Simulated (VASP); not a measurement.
A run of VASP 6.6.1:

File INCAR:

```
SYSTEM = Ga
  PREC = Accurate
  ENCUT = 520
  EDIFF = 1E-6
  ISMEAR = -1
  SIGMA = 0.05
  LREAL = .FALSE.
  LASPH = .TRUE.
  NELM = 150
  ALGO = Normal
  ISIF = 2
  LWAVE = .FALSE.
  LCHARG = .TRUE.
  LNONCOLLINEAR = .TRUE.
  MAGMOM = 0 0 0 0 0 0
  LORBIT = 11
  LSORBIT = .TRUE.
  GGA_COMPAT = .FALSE.
  LORBMOM = .TRUE.
  GGA = PE
  LVHAR = .TRUE.
  NBANDS = 38
```

Contents of KPOINTS:

```
Automatic mesh
0
G
  12 12 12
  0 0 0
```

The input POSCAR:

```
Ga
1.0
    0.0000000000      2.9386994231      2.9386994231
    2.9386994231      0.0000000000      2.9386994231
    2.9386994231      2.9386994231      0.0000000000
Ga
2
Direct
   -0.1250000000     -0.1250000000     -0.1250000000
    0.1250000000      0.1250000000      0.1250000000
```

Potentials or basis: VASP PAW PBE potentials, release 64 (Ga_d).

Command:

```console
$ cat potpaw_PBE.64/Ga_d/POTCAR > POTCAR
$ mpirun -np 1 vasp_ncl > vasp.out
```

Hardware: 1 thread of Intel(R) Xeon(R) 6975P-C (Granite Rapids) (shared host).

**Question.** Estimate the wall time of this run.

**Answer.** It took 110 s on 1 thread of Intel(R) Xeon(R) 6975P-C (Granite Rapids), with other jobs on the host, peak memory 0.41 GiB. Counts: scf iterations 12, k points 72.
